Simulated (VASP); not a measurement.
# CoSi (P2_12_12_1) in VASP: a series of runs

CoSi is run at these levels: PBE; tasks: single point.

All numbers are computed with VASP 6.6.1; they aren't measurements. Logs are shortened: lines on timing, memory, paths and dates and some standing lists are left out, and cuts for length are marked.

## (1) The cell of the first run

The structure is orthorhombic, space group P2_12_12_1 (No. 19). Conventional cell: a = 3.766 Å, b = 4.431 Å, c = 5.095 Å, α = 90.00°, β = 90.00°, γ = 90.00°. Within 2.8 Å of Co (site symmetry 1) lie 7 Si at 2.04 to 2.71 Å and 4 Co at 2.52 to 2.78 Å. Si (site symmetry 1) has 7 Co at 2.04 to 2.71 Å and 6 Si at 2.53 to 2.93 Å within 3.0 Å.

## (2) Single point, PBE (strain -0.1500 x Voigt [1, -1, 0, 0, 0, 0])

INCAR reads:

```
ALGO = Normal
EDIFF = 1E-6
ENCUT = 520
GGA = PE
ISIF = 2
ISMEAR = 0
LASPH = T
LCHARG = F
LREAL = F
LWAVE = F
NBANDS = 36
NELM = 100
PREC = Accurate
SIGMA = 0.15
```

KPOINTS reads:

```
k-points
0
Gamma
  10 10 10
```

POSCAR reads:

```
CoSi
1.0
    3.7662217013      0.0000000000      0.0000000000
    0.0000000000      5.0954764193      0.0000000000
    0.0000000000      0.0000000000      4.4308490603
Co Si
4 4
Direct
    0.1450189116      0.1450189116      0.1450189116
    0.3549810884      0.8549810884      0.6450189116
    0.6450189116      0.3549810884      0.8549810884
    0.8549810884      0.6450189116      0.3549810884
    0.8431597103      0.8431597103      0.8431597103
    0.6568402897      0.1568402897      0.3431597103
    0.3431597103      0.6568402897      0.1568402897
    0.1568402897      0.3431597103      0.6568402897
```

Potentials or basis: VASP PAW PBE potentials, release 64 (Co, Si).

Run with:

```console
$ cat potpaw_PBE.64/Co/POTCAR potpaw_PBE.64/Si/POTCAR > POTCAR
$ mpirun -np 1 vasp_std > vasp.out
```

OUTCAR:

```text
EDIFF = 1E-6
   ENCUT = 520
   GGA = PE
   ISIF = 2
   ISMEAR = 0
   LASPH = T
   LREAL = F
   NELM = 100
   PREC = Accurate

 ion  position               nearest neighbor table
   1  0.145  0.145  0.145-   6 2.04   6 2.12   5 2.33   8 2.39   8 2.48   3 2.52   3 2.52   7 2.60
                             7 2.71   2 2.78   2 2.78   4 2.92   4 2.92
   2  0.355  0.855  0.645-   5 2.04   5 2.12   6 2.33   7 2.39   7 2.48   4 2.52   4 2.52   8 2.60
                             8 2.71   1 2.78   1 2.78   3 2.92   3 2.92
   3  0.645  0.355  0.855-   8 2.04   8 2.12   7 2.33   6 2.39   6 2.48   1 2.52   1 2.52   5 2.60
                             5 2.71   4 2.78   4 2.78   2 2.92   2 2.92
   4  0.855  0.645  0.355-   7 2.04   7 2.12   8 2.33   5 2.39   5 2.48   2 2.52   2 2.52   6 2.60
                             6 2.71   3 2.78   3 2.78   1 2.92   1 2.92
   5  0.843  0.843  0.843-   2 2.04   2 2.12   1 2.33   4 2.39   4 2.48   7 2.53   7 2.53   3 2.60
                             3 2.71   6 2.82   6 2.82   8 2.93   8 2.93
   6  0.657  0.157  0.343-   1 2.04   1 2.12   2 2.33   3 2.39   3 2.48   8 2.53   8 2.53   4 2.60
                             4 2.71   5 2.82   5 2.82   7 2.93   7 2.93
   7  0.343  0.657  0.157-   4 2.04   4 2.12   3 2.33   2 2.39   2 2.48   5 2.53   5 2.53   1 2.60
                             1 2.71   8 2.82   8 2.82   6 2.93   6 2.93
   8  0.157  0.343  0.657-   3 2.04   3 2.12   4 2.33   1 2.39   1 2.48   6 2.53   6 2.53   2 2.60
                             2 2.71   7 2.82   7 2.82   5 2.93   5 2.93

  LATTYP: Found a simple orthorhombic cell.
 ALAT       =     3.7662217013
 B/A-ratio  =     1.1764705882
 C/A-ratio  =     1.3529411764

  Lattice vectors:

 A1 = (  -3.7662217013,   0.0000000000,   0.0000000000)
 A2 = (   0.0000000000,   0.0000000000,   4.4308490603)
 A3 = (   0.0000000000,   5.0954764193,   0.0000000000)

Analysis of symmetry for initial positions (statically):
=====================================================================
 Subroutine PRICEL returns:
 Original cell was already a primitive cell.

 Routine SETGRP: Setting up the symmetry group for a
 simple orthorhombic supercell.

 Subroutine GETGRP returns: Found  4 space group operations
 (whereof  1 operations were pure point group operations)
 out of a pool of  8 trial point group operations.

The static configuration has the point symmetry C_1 .
 The point group associated with its full space group is D_2 .

Analysis of symmetry for dynamics (positions and initial velocities):
=====================================================================
 Subroutine PRICEL returns:
 Original cell was already a primitive cell.

 Routine SETGRP: Setting up the symmetry group for a
 simple orthorhombic supercell.

 Subroutine GETGRP returns: Found  4 space group operations
 (whereof  1 operations were pure point group operations)
 out of a pool of  8 trial point group operations.

The dynamic configuration has the point symmetry C_1 .
 The point group associated with its full space group is D_2 .

 Subroutine INISYM returns: Found  4 space group operations
 (whereof  1 operations are pure point group operations),
 and found     1 'primitive' translations

----------------------------------------------------------------------------------------

                                     Primitive cell

  volume of cell :      85.0311

  direct lattice vectors                    reciprocal lattice vectors
     3.766221701  0.000000000  0.000000000     0.265518092  0.000000000  0.000000000
     0.000000000  5.095476419  0.000000000     0.000000000  0.196252503  0.000000000
     0.000000000  0.000000000  4.430849060     0.000000000  0.000000000  0.225690378

  length of vectors
     3.766221701  5.095476419  4.430849060     0.265518092  0.196252503  0.225690378

  position of ions in fractional coordinates (direct lattice)
     0.145018912  0.145018912  0.145018912
     0.354981088  0.854981088  0.645018912
     0.645018912  0.354981088  0.854981088
     0.854981088  0.645018912  0.354981088
     0.843159710  0.843159710  0.843159710
     0.656840290  0.156840290  0.343159710
     0.343159710  0.656840290  0.156840290
     0.156840290  0.343159710  0.656840290

  ion indices of the primitive-cell ions
   primitive index   ion index
                 1           1
                 2           2
                 3           3
                 4           4
                 5           5
                 6           6
                 7           7
                 8           8

----------------------------------------------------------------------------------------

 KPOINTS: k-points

Automatic generation of k-mesh.
 Grid dimensions read from file:
 generate k-points for:   10   10   10

 Generating k-lattice:

  Cartesian coordinates                     Fractional coordinates (reciprocal lattice)
     0.026551809  0.000000000  0.000000000     0.100000000  0.000000000  0.000000000
     0.000000000  0.019625250  0.000000000     0.000000000  0.100000000  0.000000000
     0.000000000  0.000000000  0.022569038     0.000000000  0.000000000  0.100000000

  Length of vectors
     0.026551809  0.019625250  0.022569038

  Shift w.r.t. Gamma in fractional coordinates (k-lattice)
     0.000000000  0.000000000  0.000000000

 Subroutine IBZKPT returns following result:
 ===========================================

 Found    216 irreducible k-points:

 Following reciprocal coordinates:
            Coordinates               Weight
  0.000000  0.000000  0.000000      1.000000
  0.100000  0.000000  0.000000      2.000000
  0.200000  0.000000  0.000000      2.000000
  0.300000  0.000000  0.000000      2.000000
  0.400000  0.000000  0.000000      2.000000
  0.500000  0.000000  0.000000      1.000000
[... 16 lines left out ...]
  0.400000  0.300000  0.000000      4.000000
  0.500000  0.300000  0.000000      2.000000
 [... further k-points ...]
   k-points           NKPTS =    216   k-points in BZ     NKDIM =    216   number of bands    NBANDS=     36
   number of dos      NEDOS =    301   number of ions     NIONS =      8
   total plane-waves  NPLWV =  40320
   dimension x,y,z NGX =    28 NGY =   40 NGZ =   36
   dimension x,y,z NGXF=    56 NGYF=   80 NGZF=   72
   ions per type =               4   4
   NGX,Y,Z   is equivalent  to a cutoff of  12.36, 13.05, 13.51 a.u.
   NGXF,Y,Z  is equivalent  to a cutoff of  24.72, 26.10, 27.01 a.u.
 SYSTEM =  unknown system
   PREC   = accura    normal or accurate (medium, high low for compatibility)
   ISTART =      0    job   : 0-new  1-cont  2-samecut
   ICHARG =      2    charge: 1-file 2-atom 10-const
   ISPIN  =      1    spin polarized calculation?
   LNONCOLLINEAR =      F non collinear calculations
   LSORBIT =      F    spin-orbit coupling
   LASPH  =      T    aspherical Exc in radial PAW
   ENCUT  =  520.0 eV  38.22 Ry    6.18 a.u.   7.00  9.47  8.24*2*pi/ulx,y,z
   NELM   =    100;   NELMIN=  2; NELMDL= -5     # of ELM steps
   EDIFF  = 0.1E-05   stopping-criterion for ELM
   LREAL  =      F    real-space projection
   EDIFFG = 0.1E-04   stopping-criterion for IOM
   NSW    =      0    number of steps for IOM
   IBRION =     -1    ionic relax: 0-MD 1-quasi-New 2-CG
   NFREE  =      0    steps in history (QN), initial steepest desc. (CG)
   ISIF   =      2    stress and relaxation
   ISYM   =      2    0-nonsym 1-usesym 2-fastsym
   POTIM  = 0.5000    time-step for ionic-motion
   TEBEG  =    0.0;   TEEND  =   0.0 temperature during run
   PSTRESS=    0.0 pullay stress
   NELECT =      52.0000    total number of electrons
   NUPDOWN=      -1.0000    fix difference up-down
   EMIN   =  10.00;   EMAX   =-10.00  energy-range for DOS
   EFERMI =   0.00;   METHOD = LEGACY
   ISMEAR =     0;   SIGMA  =   0.15  broadening in eV -4-tet -1-fermi 0-gaus
   EFERMI_NEDOS =   21; number of points for ismear=-14 and -15
   IALGO  =     38    algorithm
   IMIX   =      4    mixing-type and parameters
     AMIX     =   0.40;   BMIX     =  1.00
     AMIX_MAG =   1.60;   BMIX_MAG =  1.00
  volume/ion in A,a.u.               =      10.63        71.73
  Fermi-wavevector in a.u.,A,eV,Ry     =   1.389580  2.625925 26.271914  1.930931
  Thomas-Fermi vector in A             =   2.513597
   LORBIT       =      0    0 simple, 1 ext, 2 COOP (PROOUT), +10 PAW based schemes
   GGA     = PE    functional components
   LHFCALC =     F    Hartree Fock is set to
   AEXX    =    0.0000 exact exchange contribution
   IVDW    =     0    specifies the selected vdW correction
   LEPSILON=     F    determine dielectric tensor
   LRPA    =     F    only Hartree local field effects (RPA)
 non-spin polarized calculation
 Gauss-broadening in eV      SIGMA  =   0.15
  energy-cutoff  :      520.00
  volume of cell :       85.03
 maximum number of plane-waves:      2324
   NGX = 15   NGY = 19   NGZ = 17

 number of electron      51.9999994 magnetization

 Free energy of the ion-electron system (eV)
  ---------------------------------------------------
  ext. energy  EPLUGINS =         0.00000000
  ---------------------------------------------------
  free energy    TOTEN  =       -51.24337793 eV

  energy without entropy =      -51.20749003  energy(sigma->0) =      -51.22543398

 E-fermi :  12.4458     XC(G=0): -12.9375

 val. band max:       12.4430528957   @ k =   0.0000   0.3000   0.0000
 cond. band min:      12.4528699377   @ k =   0.5000   0.2000   0.4000
 fundamental gap:      0.0098170419
 Fermi energy:        12.4457914681

 k-point     1 :       0.0000    0.0000    0.0000
  band No.  band energies     occupation
      1      -1.3836      2.00000
      2       2.7471      2.00000
      3       4.0421      2.00000
      4       4.6772      2.00000
      5       6.4861      2.00000
      6       6.8474      2.00000
[... 28 lines left out ...]
     35      16.9110      0.00000
     36      18.5043      0.00000

 k-point     2 :       0.1000    0.0000    0.0000
  band No.  band energies     occupation
      1      -1.2780      2.00000
      2       2.8291      2.00000
      3       3.9993      2.00000
      4       4.7337      2.00000
      5       6.5778      2.00000
      6       6.5811      2.00000
[... 28 lines left out ...]
     35      17.3421      0.00000
     36      18.3802      0.00000

 k-point     3 :       0.2000    0.0000    0.0000
  band No.  band energies     occupation
      1      -0.9640      2.00000
      2       3.0716      2.00000
      3       3.7212      2.00000
      4       4.9113      2.00000
      5       6.1197      2.00000
      6       6.8529      2.00000
[... 28 lines left out ...]
     35      17.7606      0.00000
     36      18.4737      0.00000

 k-point     4 :       0.3000    0.0000    0.0000
  band No.  band energies     occupation
      1      -0.4498      2.00000
      2       3.0144      2.00000
      3       3.4634      2.00000
      4       5.2113      2.00000
      5       5.8002      2.00000
      6       7.1150      2.00000
[... 28 lines left out ...]
     35      17.9371      0.00000
     36      18.1100      0.00000

 k-point     5 :       0.4000    0.0000    0.0000
  band No.  band energies     occupation
      1       0.2488      2.00000
      2       2.0636      2.00000
      3       3.9839      2.00000
      4       5.1967      2.00000
      5       5.7664      2.00000
      6       6.8242      2.00000
[... 655 lines left out ...]
 k-point    22 :       0.3000    0.3000    0.0000
  band No.  band energies     occupation
      1       0.0227      2.00000
      2       1.9100      2.00000
      3       3.6450      2.00000
      4       5.0495      2.00000
      5       6.2668      2.00000
      6       6.7056      2.00000
[... 28 lines left out ...]
     35      17.8321      0.00000
     36      18.0516      0.00000

 k-point    23 :       0.4000    0.3000    0.0000
  band No.  band energies     occupation
      1       0.7024      2.00000
      2       2.2014      2.00000
      3       2.9897      2.00000
      4       4.2694      2.00000
      5       6.6106      2.00000
      6       6.9523      2.00000
[... 28 lines left out ...]
     35      18.3932      0.00000
     36      18.5783      0.00000

 k-point    24 :       0.5000    0.3000    0.0000
  band No.  band energies     occupation
      1       1.5150      2.00000
      2       1.5150      2.00000
      3       3.4695      2.00000
      4       3.4695      2.00000
      5       6.9260      2.00000
      6       6.9260      2.00000
[... 28 lines left out ...]
     35      18.7647      0.00000
     36      18.7647      0.00000

 [... further k-points ...]
[... 5 lines left out ...]
  --------------------------------------------------------------------------------------
  -------------------------------------------------------------------------------------
  Total       40.9836874     -7.1706423      5.3539674      0.0000000      0.0000000      0.0000000
  in kB      772.2252168   -135.1110935    100.8808353      0.0000000      0.0000000      0.0000000
  external PRESSURE =     245.9983195 kB  Pullay stress =       0.0000000 kB

 VOLUME and BASIS-vectors are now :
 -----------------------------------------------------------------------------
  energy-cutoff  :      520.00
  volume of cell :       85.03
      direct lattice vectors                 reciprocal lattice vectors
     3.766221701  0.000000000  0.000000000     0.265518092  0.000000000  0.000000000
     0.000000000  5.095476419  0.000000000     0.000000000  0.196252503  0.000000000
     0.000000000  0.000000000  4.430849060     0.000000000  0.000000000  0.225690378

 POSITION                                       TOTAL-FORCE (eV/Angst)
 -----------------------------------------------------------------------------------
      0.54617      0.73894      0.64256         0.724949     -0.550605     -1.032212
      1.33694      4.35654      2.85798        -0.724949      0.550605     -1.032212
      2.42928      1.80880      3.78829         0.724949      0.550605      1.032212
      3.22005      3.28668      1.57287        -0.724949     -0.550605      1.032212
      3.17553      4.29630      3.73591         0.596409     -0.167162      1.485177
      2.47381      0.79918      1.52049        -0.596409      0.167162      1.485177
      1.29242      3.34691      0.69494         0.596409      0.167162     -1.485177
      0.59070      1.74856      2.91036        -0.596409     -0.167162     -1.485177
 -----------------------------------------------------------------------------------
    total drift:                               -0.000000      0.000000      0.000000

  FREE ENERGIE OF THE ION-ELECTRON SYSTEM (eV)
  ---------------------------------------------------
  free  energy   TOTEN  =       -51.2433779303 eV

  energy  without entropy=      -51.2074900301  energy(sigma->0) =      -51.22543398
```

Wall time 5.6 min (1 thread of Intel Xeon 6975P-C (Granite Rapids), shared host); peak memory 0.56 GiB.

Results:

| Quantity | Value |
| --- | --- |
| Free energy | -51.2434 eV |
| Pressure | 24.6 GPa |
| Largest force | 1.609 eV/Å |
| Band gap on the k mesh | zero (bands 26 and 27 overlap by 0.67 eV) |

Forces in eV/Å, atoms in the order of the input:
```
Co   0.725 -0.551 -1.032
Co  -0.725  0.551 -1.032
Co   0.725  0.551  1.032
Co  -0.725 -0.551  1.032
Si   0.596 -0.167  1.485
Si  -0.596  0.167  1.485
Si   0.596  0.167 -1.485
Si  -0.596 -0.167 -1.485
```

Caveat: the cell differs from its parent crystal (strain -0.1500 x Voigt [1, -1, 0, 0, 0, 0]); the stress differs along the axes, from -14 to 77 GPa; the run has no spin polarisation; forces of over 1 eV/Å act on the atoms, so gaps and moduli don't describe the material at rest. Spin polarisation is off, so any magnetic state and its effect on volume and gap are missing.

## (3) Single point, PBE (strain +0.1500 x Voigt [1, -1, 0, 0, 0, 0])

INCAR reads:

```
ALGO = Normal
EDIFF = 1E-6
ENCUT = 520
GGA = PE
ISIF = 2
ISMEAR = 0
LASPH = True
LCHARG = True
LELF = True
LREAL = False
LVHAR = True
LWAVE = False
NBANDS = 36
NELM = 80
PREC = Accurate
SIGMA = 0.15
```

KPOINTS is that of step 2.

Changes to POSCAR since step 2:

```diff
@@ -2,4 +2,4 @@
 1.0
-    3.7662217013      0.0000000000      0.0000000000
-    0.0000000000      5.0954764193      0.0000000000
+    5.0954764193      0.0000000000      0.0000000000
+    0.0000000000      3.7662217013      0.0000000000
     0.0000000000      0.0000000000      4.4308490603
```

Potentials or basis: VASP PAW PBE potentials, release 64 (Co, Si).

Run with:

```console
$ cat potpaw_PBE.64/Co/POTCAR potpaw_PBE.64/Si/POTCAR > POTCAR
$ mpirun -np 1 vasp_std > vasp.out
```

Wall time 5.4 min (1 thread of Intel Xeon 6975P-C (Granite Rapids), shared host); peak memory 0.56 GiB.

The run converged. Its results:

```
Free energy            : -51.8819 eV
Pressure               : 20.2 GPa
Largest force          : 0.980 eV/Å
Band gap on the k mesh : zero (bands 26 and 27 overlap by 0.75 eV)
```

Forces in eV/Å, atoms in the order of the input:
```
Co  -0.837  0.251 -0.243
Co   0.837 -0.251 -0.243
Co  -0.837 -0.251  0.243
Co   0.837  0.251  0.243
Si   0.791  0.481  0.323
Si  -0.791 -0.481  0.323
Si   0.791 -0.481 -0.323
Si  -0.791  0.481 -0.323
```

Stress tensor (GPa, compression positive):
```
-3.70  0.00  0.00
 0.00 59.72  0.00
 0.00  0.00  4.53
```

Levels at points of the mesh, in eV from the Fermi level:
| k point | band 22 | band 23 | band 24 | band 25 | band 26 | band 27 | band 28 | band 29 | band 30 | band 31 |
| --- | --- | --- | --- | --- | --- | --- | --- | --- | --- | --- |
| (0.00, 0.00, 0.00) | -1.17 | -0.93 | -0.60 | -0.45 | -0.11 | 0.00 | 1.97 | 2.25 | 2.36 | 2.54 |
| (0.50, 0.00, 0.00) | -1.23 | -0.84 | -0.84 | -0.14 | -0.14 | 1.06 | 1.06 | 1.98 | 1.98 | 2.35 |
| (0.00, 0.50, 0.00) | -1.25 | -1.22 | -1.22 | -0.79 | -0.79 | 0.66 | 0.66 | 1.21 | 1.21 | 3.18 |
| (0.50, 0.50, 0.00) | -1.33 | -1.26 | -1.26 | -0.25 | -0.25 | 0.58 | 0.58 | 2.11 | 2.11 | 2.23 |
| (0.00, 0.00, 0.50) | -1.22 | -0.74 | -0.74 | -0.52 | -0.52 | 0.22 | 0.22 | 2.54 | 2.54 | 4.96 |
| (0.50, 0.00, 0.50) | -1.37 | -0.92 | -0.92 | 0.36 | 0.36 | 1.11 | 1.11 | 1.96 | 1.96 | 3.62 |
| (0.00, 0.50, 0.50) | -1.58 | -1.54 | -1.54 | -0.35 | -0.35 | 0.00 | 0.00 | 1.28 | 1.28 | 1.62 |
| (0.50, 0.50, 0.50) | -1.20 | -1.20 | -1.20 | -0.39 | -0.39 | -0.39 | -0.39 | 3.71 | 3.71 | 3.71 |

Caveat: the cell differs from its parent crystal (strain +0.1500 x Voigt [1, -1, 0, 0, 0, 0]); the stress differs along the axes, from -4 to 60 GPa; the run has no spin polarisation.
